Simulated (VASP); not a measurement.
# MnPb3 (Pm-3m) in VASP: a series of runs

Runs on MnPb3. Level: PBE. Tasks: single point, relaxation of cell and atoms.

Program: VASP 6.6.1. These are calculated values, not measurements. Logs are shortened: lines on timing, memory, paths and dates and some standing lists are left out, and cuts for length are marked.

## 1. The cell of the first run

It takes space group Pm-3m (No. 221, cubic). Conventional cell: a = 4.534 Å, b = 4.534 Å, c = 4.534 Å, α = 90.00°, β = 90.00°, γ = 90.00°. Within 4.2 Å of Pb (site symmetry 4/mmm) lie 8 Pb at 3.21 Å and 4 Mn at 3.21 Å. Mn (site symmetry m-3m) has 12 Pb at 3.21 Å within 4.2 Å.

## 2. Single point, PBE, collinear spin, ferromagnetic start

Contents of INCAR:

```
ALGO = Normal ; EDIFF = 1E-6
ENCUT = 520 ; GGA = PE
ISIF = 2 ; ISMEAR = 0
ISPIN = 2 ; LASPH = True
LCHARG = False ; LMAXMIX = 4
LORBIT = 11 ; LREAL = False
LWAVE = False ; MAGMOM = 0 0 0 4
NBANDS = 40 ; NELM = 150
PREC = Accurate ; SIGMA = 0.1
```

Contents of KPOINTS:

```
k-points
0
Gamma
  4 4 4
```

Contents of POSCAR:

```
MnPb3
1.0
    4.5339003520      0.0000000000      0.0000000000
    0.0000000000      4.5339003520      0.0000000000
    0.0000000000      0.0000000000      4.5339003520
Pb Mn
3 1
Direct
    0.0000000000      0.5000000000      0.5000000000
    0.5000000000      0.0000000000      0.5000000000
    0.5000000000      0.5000000000      0.0000000000
    0.0000000000      0.0000000000      0.0000000000
```

Potentials or basis: VASP PAW PBE potentials, release 64 (Pb_d, Mn_pv).

Run with:

```console
$ cat potpaw_PBE.64/Pb_d/POTCAR potpaw_PBE.64/Mn_pv/POTCAR > POTCAR
$ mpirun -np 1 vasp_std > vasp.out
```

OUTCAR:

```text
EDIFF = 1E-6
   ENCUT = 520
   GGA = PE
   ISIF = 2
   ISMEAR = 0
   ISPIN = 2
   LASPH = True
   LORBIT = 11
   LREAL = False
   NELM = 150
   PREC = Accurate

 ion  position               nearest neighbor table
   1  0.000  0.500  0.500-   2 3.21   3 3.21   4 3.21   3 3.21   4 3.21   2 3.21   4 3.21   4 3.21
                             2 3.21   3 3.21   3 3.21   2 3.21
   2  0.500  0.000  0.500-   1 3.21   3 3.21   4 3.21   3 3.21   4 3.21   1 3.21   3 3.21   3 3.21
                             1 3.21   4 3.21   4 3.21   1 3.21
   3  0.500  0.500  0.000-   1 3.21   2 3.21   4 3.21   1 3.21   2 3.21   2 3.21   4 3.21   2 3.21
                             1 3.21   4 3.21   1 3.21   4 3.21
   4  0.000  0.000  0.000-   1 3.21   2 3.21   3 3.21   1 3.21   2 3.21   1 3.21   3 3.21   1 3.21
                             2 3.21   3 3.21   2 3.21   3 3.21

  LATTYP: Found a simple cubic cell.
 ALAT       =     4.5339003520

  Lattice vectors:

 A1 = (   4.5339003520,   0.0000000000,   0.0000000000)
 A2 = (   0.0000000000,   4.5339003520,   0.0000000000)
 A3 = (   0.0000000000,   0.0000000000,   4.5339003520)

Analysis of symmetry for initial positions (statically):
=====================================================================
 Subroutine PRICEL returns:
 Original cell was already a primitive cell.

 Routine SETGRP: Setting up the symmetry group for a
 simple cubic supercell.

 Subroutine GETGRP returns: Found 48 space group operations
 (whereof 48 operations were pure point group operations)
 out of a pool of 48 trial point group operations.

The static configuration has the point symmetry O_h .

Analysis of symmetry for dynamics (positions and initial velocities):
=====================================================================
 Subroutine PRICEL returns:
 Original cell was already a primitive cell.

 Routine SETGRP: Setting up the symmetry group for a
 simple cubic supercell.

 Subroutine GETGRP returns: Found 48 space group operations
 (whereof 48 operations were pure point group operations)
 out of a pool of 48 trial point group operations.

The dynamic configuration has the point symmetry O_h .

Analysis of structural, dynamic, and magnetic symmetry:
=====================================================================
 Subroutine PRICEL returns:
 Original cell was already a primitive cell.

 Routine SETGRP: Setting up the symmetry group for a
 simple cubic supercell.

 Subroutine GETGRP returns: Found 48 space group operations
 (whereof 48 operations were pure point group operations)
 out of a pool of 48 trial point group operations.

The overall configuration has the point symmetry O_h .

 Subroutine INISYM returns: Found 48 space group operations
 (whereof 48 operations are pure point group operations),
 and found     1 'primitive' translations

----------------------------------------------------------------------------------------

                                     Primitive cell

  volume of cell :      93.2000

  direct lattice vectors                    reciprocal lattice vectors
     4.533900352  0.000000000  0.000000000     0.220560648  0.000000000  0.000000000
     0.000000000  4.533900352  0.000000000     0.000000000  0.220560648  0.000000000
     0.000000000  0.000000000  4.533900352     0.000000000  0.000000000  0.220560648

  length of vectors
     4.533900352  4.533900352  4.533900352     0.220560648  0.220560648  0.220560648

  position of ions in fractional coordinates (direct lattice)
     0.000000000  0.500000000  0.500000000
     0.500000000  0.000000000  0.500000000
     0.500000000  0.500000000  0.000000000
     0.000000000  0.000000000  0.000000000

  ion indices of the primitive-cell ions
   primitive index   ion index
                 1           1
                 2           2
                 3           3
                 4           4

----------------------------------------------------------------------------------------

 KPOINTS: k-points

Automatic generation of k-mesh.
 Grid dimensions read from file:
 generate k-points for:    4    4    4

 Generating k-lattice:

  Cartesian coordinates                     Fractional coordinates (reciprocal lattice)
     0.055140162  0.000000000  0.000000000     0.250000000  0.000000000  0.000000000
     0.000000000  0.055140162  0.000000000     0.000000000  0.250000000  0.000000000
     0.000000000  0.000000000  0.055140162     0.000000000  0.000000000  0.250000000

  Length of vectors
     0.055140162  0.055140162  0.055140162

  Shift w.r.t. Gamma in fractional coordinates (k-lattice)
     0.000000000  0.000000000  0.000000000

 Subroutine IBZKPT returns following result:
 ===========================================

 Found     10 irreducible k-points:

 Following reciprocal coordinates:
            Coordinates               Weight
  0.000000  0.000000  0.000000      1.000000
  0.250000  0.000000  0.000000      6.000000
  0.500000  0.000000  0.000000      3.000000
  0.250000  0.250000  0.000000     12.000000
  0.500000  0.250000  0.000000     12.000000
  0.500000  0.500000  0.000000      3.000000
  0.250000  0.250000  0.250000      8.000000
  0.500000  0.250000  0.250000     12.000000
  0.500000  0.500000  0.250000      6.000000
  0.500000  0.500000  0.500000      1.000000
   k-points           NKPTS =     10   k-points in BZ     NKDIM =     10   number of bands    NBANDS=     40
   number of dos      NEDOS =    301   number of ions     NIONS =      4
   total plane-waves  NPLWV =  46656
   dimension x,y,z NGX =    36 NGY =   36 NGZ =   36
   dimension x,y,z NGXF=    72 NGYF=   72 NGZF=   72
   ions per type =               3   1
   NGX,Y,Z   is equivalent  to a cutoff of  13.20, 13.20, 13.20 a.u.
   NGXF,Y,Z  is equivalent  to a cutoff of  26.40, 26.40, 26.40 a.u.
 SYSTEM =  unknown system
   PREC   = accura    normal or accurate (medium, high low for compatibility)
   ISTART =      0    job   : 0-new  1-cont  2-samecut
   ICHARG =      2    charge: 1-file 2-atom 10-const
   ISPIN  =      2    spin polarized calculation?
   LNONCOLLINEAR =      F non collinear calculations
   LSORBIT =      F    spin-orbit coupling
   LASPH  =      T    aspherical Exc in radial PAW
   ENCUT  =  520.0 eV  38.22 Ry    6.18 a.u.   8.43  8.43  8.43*2*pi/ulx,y,z
   NELM   =    150;   NELMIN=  2; NELMDL= -5     # of ELM steps
   EDIFF  = 0.1E-05   stopping-criterion for ELM
   LREAL  =      F    real-space projection
   EDIFFG = 0.1E-04   stopping-criterion for IOM
   NSW    =      0    number of steps for IOM
   IBRION =     -1    ionic relax: 0-MD 1-quasi-New 2-CG
   NFREE  =      0    steps in history (QN), initial steepest desc. (CG)
   ISIF   =      2    stress and relaxation
   ISYM   =      2    0-nonsym 1-usesym 2-fastsym
   POTIM  = 0.5000    time-step for ionic-motion
   TEBEG  =    0.0;   TEEND  =   0.0 temperature during run
   PSTRESS=    0.0 pullay stress
   NELECT =      55.0000    total number of electrons
   NUPDOWN=      -1.0000    fix difference up-down
   EMIN   =  10.00;   EMAX   =-10.00  energy-range for DOS
   EFERMI =   0.00;   METHOD = LEGACY
   ISMEAR =     0;   SIGMA  =   0.10  broadening in eV -4-tet -1-fermi 0-gaus
   EFERMI_NEDOS =   21; number of points for ismear=-14 and -15
   IALGO  =     38    algorithm
   IMIX   =      4    mixing-type and parameters
     AMIX     =   0.40;   BMIX     =  1.00
     AMIX_MAG =   1.60;   BMIX_MAG =  1.00
  volume/ion in A,a.u.               =      23.30       157.24
  Fermi-wavevector in a.u.,A,eV,Ry     =   1.373168  2.594912 25.655024  1.885591
  Thomas-Fermi vector in A             =   2.498710
   LORBIT       =     11    0 simple, 1 ext, 2 COOP (PROOUT), +10 PAW based schemes
   GGA     = PE    functional components
   LHFCALC =     F    Hartree Fock is set to
   AEXX    =    0.0000 exact exchange contribution
   IVDW    =     0    specifies the selected vdW correction
   LEPSILON=     F    determine dielectric tensor
   LRPA    =     F    only Hartree local field effects (RPA)
 spin polarized calculation
 Gauss-broadening in eV      SIGMA  =   0.10
  energy-cutoff  :      520.00
  volume of cell :       93.20
 maximum number of plane-waves:      2522
 NGX is ok and might be reduce to    36

 number of electron      55.0000034 magnetization       4.1796880

 Free energy of the ion-electron system (eV)
  ---------------------------------------------------
  ext. energy  EPLUGINS =         0.00000000
  ---------------------------------------------------
  free energy    TOTEN  =       -17.71150588 eV

  energy without entropy =      -17.70072822  energy(sigma->0) =      -17.70611705

 E-fermi :   9.0087     XC(G=0): -11.1096

 val. band max:        8.9731045654   @ k =   0.2500   0.2500   0.0000
 cond. band min:       9.0132979575   @ k =   0.2500   0.2500   0.0000
 fundamental gap:      0.0401933921
 Fermi energy:         9.0087255506

 spin component 1

 k-point     1 :       0.0000    0.0000    0.0000
  band No.  band energies     occupation
      1     -41.4482      1.00000
      2     -41.4482      1.00000
      3     -41.4482      1.00000
      4      -8.4912      1.00000
      5      -8.4912      1.00000
      6      -8.4912      1.00000
[... 409 lines left out ...]
     38      18.6932      0.00000
     39      18.6932      0.00000
 Fermi energy:         9.0087255506

 spin component 2

 k-point     1 :       0.0000    0.0000    0.0000
  band No.  band energies     occupation
      1     -37.3257      1.00000
      2     -37.3257      1.00000
      3     -37.3257      1.00000
      4      -8.4848      1.00000
      5      -8.4848      1.00000
      6      -8.4848      1.00000
[... 409 lines left out ...]
     38      19.0577      0.00000
     39      19.0577      0.00000
 [bands above 39 left out]

------------------------ aborting loop because EDIFF is reached ----------------------------------------

  FORCE on cell =-STRESS in cart. coord.  units (eV):
  Direction    XX          YY          ZZ          XY          YZ          ZX
  --------------------------------------------------------------------------------------
  -------------------------------------------------------------------------------------
  Total        6.6729324      6.6729324      6.6729324      0.0000000      0.0000000     -0.0000000
  in kB      114.7126726    114.7126726    114.7126726      0.0000000      0.0000000     -0.0000000
  external PRESSURE =     114.7126726 kB  Pullay stress =       0.0000000 kB

 VOLUME and BASIS-vectors are now :
 -----------------------------------------------------------------------------
  energy-cutoff  :      520.00
  volume of cell :       93.20
      direct lattice vectors                 reciprocal lattice vectors
     4.533900352  0.000000000  0.000000000     0.220560648  0.000000000  0.000000000
     0.000000000  4.533900352  0.000000000     0.000000000  0.220560648  0.000000000
     0.000000000  0.000000000  4.533900352     0.000000000  0.000000000  0.220560648

 POSITION                                       TOTAL-FORCE (eV/Angst)
 -----------------------------------------------------------------------------------
      0.00000      2.26695      2.26695         0.000000      0.000000      0.000000
      2.26695      0.00000      2.26695         0.000000      0.000000      0.000000
      2.26695      2.26695      0.00000         0.000000      0.000000      0.000000
      0.00000      0.00000      0.00000         0.000000      0.000000      0.000000
 -----------------------------------------------------------------------------------
    total drift:                                0.000000      0.000000      0.000000

  FREE ENERGIE OF THE ION-ELECTRON SYSTEM (eV)
  ---------------------------------------------------
  free  energy   TOTEN  =       -17.7115058816 eV

  energy  without entropy=      -17.7007282229  energy(sigma->0) =      -17.70611705

 total charge

# of ion       s       p       d       tot
------------------------------------------
    1        1.371   0.897   9.826  12.094
    2        1.371   0.897   9.826  12.094
    3        1.371   0.897   9.826  12.094
    4        0.268   6.118   4.994  11.379
--------------------------------------------------
tot          4.382   8.807  34.472  47.661

 magnetization (x)

# of ion       s       p       d       tot
------------------------------------------
    1        0.016  -0.022   0.004  -0.002
    2        0.016  -0.022   0.004  -0.002
    3        0.016  -0.022   0.004  -0.002
    4        0.054   0.028   3.858   3.940
--------------------------------------------------
tot          0.102  -0.038   3.870   3.934
```

Wall time 76 s (1 thread of Intel Xeon Platinum 8375C at 2.90GHz (Ice Lake), shared host); peak memory 0.26 GiB.

Results:

```
Free energy                                           : -17.7115 eV
Pressure                                              : 11.5 GPa
Net moment                                            : 4.18 μB per cell
Site moments                                          : Pb -0.00; Mn +3.94 μB
Valence electrons inside the program's atomic spheres : Pb 12.09; Mn 11.38
```

Caveat: the cell stands under pressure; spin-orbit coupling is left out, which moves the levels of the heavy elements.

## 3. Single point, PBE

This run uses another cell than the first one, of 27.75 Å³/atom.

Contents of INCAR:

```
  ALGO = Fast
  EDIFF = 1E-6
  ENCUT = 520
  GGA = PE
  ISIF = 2
  ISMEAR = 0
  LASPH = True
  LCHARG = False
  LREAL = False
  LWAVE = False
  NBANDS = 36
  NELM = 80
  PREC = Accurate
  SIGMA = 0.1
```

Contents of KPOINTS:

```
k-points
0
Gamma
  10 10 10
```

Contents of POSCAR:

```
MnPb3
1.0
    4.8061521418      0.0000000000      0.0000000000
    0.0000000000      4.8061521418      0.0000000000
    0.0000000000      0.0000000000      4.8061521418
Pb Mn
3 1
Direct
    0.0000000000      0.5000000000      0.5000000000
    0.5000000000      0.0000000000      0.5000000000
    0.5000000000      0.5000000000      0.0000000000
    0.0000000000      0.0000000000      0.0000000000
```

Potentials or basis: VASP PAW PBE potentials, release 64 (Pb_d, Mn_pv).

Run with:

```console
$ cat potpaw_PBE.64/Pb_d/POTCAR potpaw_PBE.64/Mn_pv/POTCAR > POTCAR
$ mpirun -np 1 vasp_std > vasp.out
```

OUTCAR:

```text
EDIFF = 1E-6
   ENCUT = 520
   GGA = PE
   ISIF = 2
   ISMEAR = 0
   LASPH = True
   LREAL = False
   NELM = 80
   PREC = Accurate

 ion  position               nearest neighbor table
   1  0.000  0.500  0.500-   2 3.40   3 3.40   4 3.40   3 3.40   4 3.40   2 3.40   4 3.40   4 3.40
                             2 3.40   3 3.40   3 3.40   2 3.40
   2  0.500  0.000  0.500-   1 3.40   3 3.40   4 3.40   3 3.40   4 3.40   1 3.40   3 3.40   3 3.40
                             1 3.40   4 3.40   4 3.40   1 3.40
[... 1143 lines left out ...]
  --------------------------------------------------------------------------------------
  -------------------------------------------------------------------------------------
  Total       -2.6666356     -2.6666356     -2.6666356      0.0000000     -0.0000000      0.0000000
  in kB      -38.4841329    -38.4841329    -38.4841329      0.0000000     -0.0000000      0.0000000
  external PRESSURE =     -38.4841329 kB  Pullay stress =       0.0000000 kB

 VOLUME and BASIS-vectors are now :
 -----------------------------------------------------------------------------
  energy-cutoff  :      520.00
  volume of cell :      111.02
      direct lattice vectors                 reciprocal lattice vectors
     4.806152142  0.000000000  0.000000000     0.208066655  0.000000000  0.000000000
     0.000000000  4.806152142  0.000000000     0.000000000  0.208066655  0.000000000
     0.000000000  0.000000000  4.806152142     0.000000000  0.000000000  0.208066655

 POSITION                                       TOTAL-FORCE (eV/Angst)
 -----------------------------------------------------------------------------------
      0.00000      2.40308      2.40308         0.000000      0.000000      0.000000
      2.40308      0.00000      2.40308         0.000000      0.000000      0.000000
      2.40308      2.40308      0.00000         0.000000      0.000000      0.000000
      0.00000      0.00000      0.00000         0.000000      0.000000      0.000000
 -----------------------------------------------------------------------------------
    total drift:                                0.000000      0.000000      0.000000

  FREE ENERGIE OF THE ION-ELECTRON SYSTEM (eV)
  ---------------------------------------------------
  free  energy   TOTEN  =       -15.9486657703 eV

  energy  without entropy=      -15.8665079435  energy(sigma->0) =      -15.90758686
```

Run time: 2.9 min. Hardware: 1 thread of Intel Xeon Platinum 8375C at 2.90GHz (Ice Lake), shared host; peak memory 0.33 GiB.

What came out:

```yaml
Free_energy: -15.9487 eV
Pressure: -3.8 GPa
Band_gap_on_the_k_mesh: zero (an odd number of electrons rules out a gap without spin polarisation)
```

Caveat: the cell stands under tension; spin-orbit coupling is left out, which moves the levels of the heavy elements; the run has no spin polarisation. Spin polarisation is off, so any magnetic state and its effect on volume and gap are missing.

[end of part 1 of 2]

The gap in the log of VASP goes by the Fermi energy; the results here count the filled bands.